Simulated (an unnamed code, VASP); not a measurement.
**Two plane-wave programs on Ti**

INCAR

```
SYSTEM = Ti
PREC     = Accurate       ! precision mode
ENCUT    = 500            ! plane-wave cutoff, eV
EDIFF    = 1E-6           ! SCF threshold, eV
ISMEAR   = 0              ! smearing method
SIGMA    = 0.15           ! smearing width, eV
LREAL    = .FALSE.        ! projectors in reciprocal space
LASPH    = .TRUE.         ! aspherical terms in the spheres
NELM     = 120            ! most SCF steps
ALGO     = Normal         ! electronic algorithm
ISIF     = 2              ! what is computed and relaxed
LWAVE    = .FALSE.        ! write WAVECAR
LCHARG   = .TRUE.         ! write CHGCAR
GGA      = PS             ! functional
LELF     = .TRUE.         ! ELF
LVHAR    = .TRUE.       
NBANDS   = 25             ! bands
GGA_COMPAT= .FALSE.
```

Contents of KPOINTS:

```
Automatic mesh
0
G
  12 12 18
  0 0 0
```

File POSCAR:

```
Ti
1.0
    4.5152900513      0.0846616884      0.0000000000
   -2.1843258527      3.8680250456      0.0000000000
    0.0000000000      0.0000000000      2.7987936488
Ti
3
Direct
    0.0000000000      0.0000000000      0.0000000000
    0.3333333333      0.6666666667      0.5000000000
    0.6666666667      0.3333333333      0.5000000000
```

Input for the unnamed code:

```yaml
crystal:
  lattice:
    - [4.5152900513, 0.0846616884, 0.0]
    - [-2.1843258527, 3.8680250456, 0.0]
    - [0.0, 0.0, 2.7987936488]
  atoms:
    - { symbol: Ti, position: [0.0, 0.0, 0.0] }
    - { symbol: Ti, position: [0.3333333333, 0.6666666667, 0.5] }
    - { symbol: Ti, position: [0.6666666667, 0.3333333333, 0.5] }
basis:
  ecutwfc: 420
kpoints:
  mp_grid: { grid: [12, 12, 18] }
hamiltonian:
  xc: pbesol
scf:
  occupations: { method: gaussian, width: 0.15 }
output:
  forces: true
  stress: true
  eigenvalues: true
```

Change from the starting cell: strain +0.0375 x Voigt [0, 0, 0, 0, 0, 1], atoms carried along.

Alike in both runs: task single point; functional PBEsol; k mesh 12 × 12 × 18; occupations gaussian, width 0.15 eV; no spin polarisation.

```csv
,VASP,unnamed code
version,VASP 6.6.1,unnamed code
potentials or method,"VASP PAW PBE potentials, release 64 (Ti_sv)","scalar-relativistic, plane waves, PAW"
plane-wave cutoff (eV),500,420
valence electrons in the cell,36,36
```

|  | VASP | unnamed code | unnamed code less VASP |
| --- | --- | --- | --- |
| gap on the k mesh at the Fermi level (eV) | none | none | - |
| pressure (GPa) | -0.2 | 0.0 | +0.22 |
| traceless stress, the component that is largest in VASP (GPa) | -2.18 | -2.19 | -0.011 |
| rms of the force components (eV/Å) | 0.015 | 0.016 | +0.0015 |

VASP's potentials were made for PBE, not for PBEsol. Atom by atom the forces differ by 0.002 eV/Å (rms over components). A gap of «none» marks a metal or a gap that the smearing closes. The functional is the same, so the differences come from potentials, cutoffs and numerics.

Time and hardware:

|  | unnamed code | VASP |
| --- | --- | --- |
| wall time | 28 s | not given |
| run on | 1 thread | 1 core |
| processor | Intel Xeon Platinum 8488C (Sapphire Rapids) | Intel Xeon Platinum 8559C (Emerald Rapids) |
| launch command | `dft run input.yaml --threads 1 --pin off --max-ram 2560MiB --backend cpu --events-out ev --progress --plain --runs-dir out` | `mpirun -np 1 vasp_std > vasp.out` |

Each time is that of a single run on a host shared with other jobs, which can slow it. A time includes anything else that the run computed. The unnamed code was a development build. These times show the scale of the cost.
